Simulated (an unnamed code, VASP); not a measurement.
**Ca3As: VASP beside the unnamed code**

```
Ca As
1.0
     4.85395    0.00000    0.00000
     0.00000    4.85395    0.00000
     0.00000    0.00000    4.85395
Ca As
3 1
Direct
  0.00000 0.50000 0.50000
  0.50000 0.00000 0.50000
  0.50000 0.50000 0.00000
  0.00000 0.00000 0.00000
```

Alike in both runs: task relaxation of cell and atoms; functional PBE; k mesh 10 × 10 × 10; occupations gaussian, width 0.1 eV; no spin polarisation.

|  | VASP | unnamed code |
| --- | --- | --- |
| version | VASP 6.6.1 | unnamed code |
| potentials or method | VASP PAW PBE potentials, release 64 (Ca_sv, As) | scalar-relativistic, plane waves, PAW |
| plane-wave cutoff (eV) | 600 | 420 |
| valence electrons in the cell | 35 | 45 |

|  | VASP | unnamed code | unnamed code less VASP |
| --- | --- | --- | --- |
| gap on the k mesh at the Fermi level, each at its own relaxed structure (eV) | none | none | - |
| relaxed volume (Å³/atom) | 28.66 | 28.59 | -0.066 |
| relaxed length of the cell vector where the two differ most in proportion (Å) | 4.858 | 4.854 | -0.0037 |

A gap of «none» marks a metal or a gap that the smearing closes. VASP's potentials hold 35 valence electrons a cell and the unnamed code's 45, so a difference there can come from the potentials and not from the codes.

How long it took:

- unnamed code: 11 s of wall time on 1 thread of an Intel Xeon 6975P-C (Granite Rapids), started by `dft run input.yaml --threads 1 --pin off --max-ram 2560MiB --backend cpu --events-out ev --progress --plain --runs-dir out`.

Each time is that of a single run on a host shared with other jobs, which can slow it. The unnamed code's time covers its whole relaxation, of 2 steps. The unnamed code was a development build. These times show the scale of the cost.
